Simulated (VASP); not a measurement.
Runs of VASP 6.6.1 on IrSe. The structure is that of space group F-43m (No. 216), or close to it. The cells are those of the table. 

| level | spin | cell | gap on the mesh (eV) | pressure (GPa) | largest force (eV/Å) |
| --- | --- | --- | --- | --- | --- |
| PBE | off | a = 3.935, b = 3.993 Å, angles 59.5, 59.0, 59.5°, 2 atoms | none | 0.5 | 0.38 |
| PBE | off | a = 3.934, b = 3.954 Å, angles 59.8, 59.7, 59.8°, 2 atoms | none | 0.4 | (b) |
| PBE | non-collinear, zero start, SOC | a = 3.934 Å, angles 60.0°, 2 atoms | - | 1.0 | - |
| PBE | off | a = 3.963, b = 3.899, c = 3.897 Å, angles 60.9, 60.1, 60.3°, 2 atoms | none | 0.9 | (a) |
| r2SCAN | off | a = 3.934 Å, angles 60.0°, 2 atoms | none | -2.9 | - |
| PBE | off | a = 3.934 Å, angles 60.0°, 2 atoms | none | 0.6 | 0.59 |

Alike in all rows: task single point; potentials or basis VASP PAW PBE potentials, release 64 (Ir, Se); k mesh 10 × 10 × 10; cutoff (eV) 520; smearing gaussian 0.05 eV.

**Question.** Fill in the values left out.

**Answer.** (a) 0.72; (b) 0.13.

Caveats: spin-orbit coupling is left out, which moves the levels of the heavy elements (some runs); the PAW data sets were made with another functional, which shifts forces and pressure a little (some runs).

A k mesh can miss the band edges, and rows without SOC leave out spin-orbit coupling on Ir, Se.

A gap of «none» marks levels without a gap at the run's occupations.

Wall time of the runs with 2 atoms in the input: PBE single point (4 runs), 54 s to 2.4 min each; r2SCAN single point, 71 s; PBE single point with spin-orbit coupling, 2.4 min. They ran on one MPI rank of Intel Xeon 6975P-C (Granite Rapids). Launch command of the longest: `mpirun -np 1 vasp_ncl > vasp.out`. This isn't a like-for-like benchmark. The hosts were shared with other jobs.
